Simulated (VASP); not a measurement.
A run of VASP 6.6.1 is set up as follows.

INCAR

```
  PREC = Accurate
  ENCUT = 600
  EDIFF = 1E-8
  ISMEAR = 0
  SIGMA = 0.01
  LREAL = False
  LASPH = True
  NELM = 60
  ALGO = Normal
  ISIF = 3
  LWAVE = False
  LCHARG = False
  GGA = PS
  IBRION = 6
  NFREE = 2
  POTIM = 0.015
  NSW = 1
```

The input KPOINTS:

```
regular mesh
0
Gamma
  8 8 8
```

The input POSCAR:

```
NaI
1.0
    0.0000000000      2.9048884897      2.9048884897
    2.9048884897      0.0000000000      2.9048884897
    2.9048884897      2.9048884897      0.0000000000
Na I
1 1
Direct
    0.0000000000      0.0000000000      0.0000000000
    0.5000000000      0.5000000000      0.5000000000
```

Potentials or basis: VASP PAW PBE potentials, release 64 (Na_pv, I).

Run with:

```sh
$ cat potpaw_PBE.64/Na_pv/POTCAR potpaw_PBE.64/I/POTCAR > POTCAR
$ mpirun -np 1 vasp_std > vasp.out
```

Task: Predict the elastic constants C11, C12, C44.

Result: 131, 22, 8 GPa.

Task: Estimate the Voigt bulk modulus.

Result: 59 GPa.

Task: What does it give for the highest phonon frequency at Γ, LO-TO splitting left out?

Result: 220 cm⁻¹.

Clamped-ion elastic tensor (GPa):
```
131  22  22   0   0   0
 22 131  22   0   0   0
 22  22 131   0   0   0
  0   0   0   8   0   0
  0   0   0   0   8   0
  0   0   0   0   0   8
```

Note on the elastic constants: the cell is under a pressure of 10.1 GPa, the mean of the first three numbers on OUTCAR's first "in kB" line. By the convention of its IBRION = 6 tables, VASP leaves the pressure out of the nine constants of the upper-left block (C11, C12, …, C33). The slopes of stress against strain, which give the moduli and decide stability, include it. So 10.1 GPa was added to those nine, and the others, such as C44, are unchanged. That makes C11 131 GPa in place of 121, and the Voigt bulk modulus 59 GPa in place of 48.

Caveat: the cell is under stress, which shifts elastic constants; the PAW data sets were made with another functional, which shifts forces and pressure a little.

Timing: the PBEsol elastic-constant run behind this (2 atoms in its input) took 15 min (wall time) on one MPI rank of virtual AMD Turin. The host was shared with other jobs, which can slow a run.
